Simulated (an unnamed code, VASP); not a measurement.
In2SbAs: VASP beside the unnamed code

The input INCAR:

```
SYSTEM = In2SbAs
  ALGO = Normal
  EDIFF = 1E-6
  ENCUT = 500
  GGA = PE
  GGA_COMPAT = .False.
  ISIF = 2
  ISMEAR = -1
  LASPH = .True.
  LCHARG = .False.
  LREAL = .False.
  LWAVE = .False.
  NBANDS = 46
  NELM = 120
  PREC = Accurate
  SIGMA = 0.02
```

The input KPOINTS:

```
k-points
0
Gamma
  6 6 4
  0 0 0
```

POSCAR

```
In2SbAs
1.0
    7.4189504016     -2.2405254775     -0.0065770353
    7.4189504016      2.2405254775     -0.0065770353
   -1.3556663231      0.0000000000      7.6396606548
As Sb In
2 2 4
Direct
    0.0007584324      0.0007584324      0.0059257865
    0.7474632026      0.7474632026      0.2422924086
    0.4993183896      0.4993183896      0.4963278096
    0.2522233681      0.2522233681      0.7561268152
    0.4452667688      0.4452667688      0.8282850636
    0.9297736402      0.9297736402      0.2981269147
    0.1825675272      0.1825675272      0.0741594065
    0.6926286713      0.6926286713      0.5487557953
```

Input for the unnamed code:

```yaml
crystal:
  lattice:
    - [7.4189504016, -2.2405254775, -0.0065770353]
    - [7.4189504016, 2.2405254775, -0.0065770353]
    - [-1.3556663231, 0.0, 7.6396606548]
  atoms:
    - { symbol: As, position: [0.0007584324, 0.0007584324, 0.0059257865] }
    - { symbol: Sb, position: [0.4993183896, 0.4993183896, 0.4963278096] }
    - { symbol: As, position: [0.7474632026, 0.7474632026, 0.2422924086] }
    - { symbol: Sb, position: [0.2522233681, 0.2522233681, 0.7561268152] }
    - { symbol: In, position: [0.4452667688, 0.4452667688, 0.8282850636] }
    - { symbol: In, position: [0.9297736402, 0.9297736402, 0.2981269147] }
    - { symbol: In, position: [0.1825675272, 0.1825675272, 0.0741594065] }
    - { symbol: In, position: [0.6926286713, 0.6926286713, 0.5487557953] }
kpoints:
  mp_grid: { grid: [6, 6, 4] }
  band_path:
    path:
      - [[0.0, 0.0, 0.0], [-0.2735264314337, 0.2735264314337, -1.114896606013e-17]]
      - [[0.2735264314337, 0.7264735685663, 1.115732494311e-17], [0.5, 0.5, 2.803118498497e-17], [0.0, 0.0, 0.0], [0.5, 0.5, -0.5], [0.2656263257803, 0.7343736742197, -0.5]]
      - [[-0.2656263257803, 0.2656263257803, -0.5], [6.336061890888e-20, 1.325170516106e-20, -0.5], [0.0, 0.0, 0.0]]
      - [[-7.479508311682e-18, 0.5, -0.5], [0.0, 0.0, 0.0], [-4.360572635632e-18, 0.5, 5.578662471553e-18]]
    npoints: 10
hamiltonian:
  xc: pbe
scf:
  occupations: { method: fermi_dirac, width: 0.02 }
  n_extra_bands: 6
output:
  forces: true
  stress: true
  eigenvalues: true
```

Alike in both runs: task single point; functional PBE; k mesh 6 × 6 × 4; occupations fermi-dirac, width 0.02 eV; no spin polarisation.

|  | VASP | unnamed code |
| --- | --- | --- |
| version | VASP 6.6.1 | unnamed code |
| potentials or method | VASP PAW PBE potentials, release 64 (As, Sb, In_d) | plane waves, PAW |
| plane-wave cutoff (eV) | 500 | 420 |
| valence electrons in the cell | 72 | 112 |

VASP gave:

- pressure (GPa): 1.7
- rms of the force components (eV/Å): 0.009

Problem. Estimate the unnamed code's values.

Solution. Pressure (GPa): 1.7; rms of the force components (eV/Å): 0.008.

The functional is the same, so the differences come from potentials, cutoffs and numerics. VASP's potentials hold 72 valence electrons a cell and the unnamed code's 112, so a difference there can come from the potentials and not from the codes.

Neither program's run includes spin-orbit coupling.

How long it took:

- unnamed code: 50 s of wall time on 4 threads of an Arm Neoverse V1, started by `dft run input.yaml --threads 4 --pin off --max-ram 6451MiB --backend cpu --events-out ev --progress --plain --runs-dir out`.

Each run was timed once on a host shared with other jobs, which can slow it. A run may also have computed things that aren't shown. The unnamed code was a development build. These times show the scale of the cost.
